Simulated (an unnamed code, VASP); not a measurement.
One calculation of Mg2ZnTe3, two programs

```
Mg Te Zn
1.0
    -2.11891    2.11891    9.01698
     2.11891   -2.11891    9.01698
     2.11891    2.11891   -9.01698
Mg Te Zn
2 3 1
Cartesian
  0.0000 0.0000 15.0384
  0.0000 0.0000 2.9956
  0.0000 0.0000 11.9698
  0.0000 0.0000 0.0000
  0.0000 0.0000 6.0642
  0.0000 0.0000 9.0170
```

Alike in both runs: task single point; functional r2SCAN; k mesh 8 × 8 × 8; occupations fermi-dirac, width 0.02 eV; no spin polarisation.

```csv
,VASP,unnamed code
version,VASP 6.6.1,unnamed code
potentials or method,"VASP PAW PBE potentials, release 64 (Mg, Te, Zn)","plane waves, PAW"
plane-wave cutoff (eV),520,500
valence electrons in the cell,34,80
```

|  | VASP | unnamed code | unnamed code less VASP |
| --- | --- | --- | --- |
| pressure (GPa) | -2.8 | -2.7 | +0.07 |
| rms of the force components (eV/Å) | 0.011 | 0.012 | +0.0006 |

VASP's potentials were made for PBE, not for r2SCAN. With one functional, cell and mesh, what is left measures potentials, basis and numerics. VASP's potentials hold 34 valence electrons a cell and the unnamed code's 80, so a difference there can come from the potentials and not from the codes.

Neither program's run includes spin-orbit coupling.

How long it took:

|  | VASP | unnamed code |
| --- | --- | --- |
| wall time | not given | 27 s |
| run on | 1 core | 2 threads |
| processor | Intel Xeon Platinum 8259CL (Skylake/Cascade Lake) | Arm Neoverse V1 |
| launch command | `mpirun -np 1 vasp_std > vasp.out` | `dft run input.yaml --threads 2 --pin off --max-ram 3686MiB --backend cpu --events-out ev --progress --plain --runs-dir out` |

Each time is that of a single run on a shared host, so it is rough. A time includes anything else that the run computed. The unnamed code was a development build.
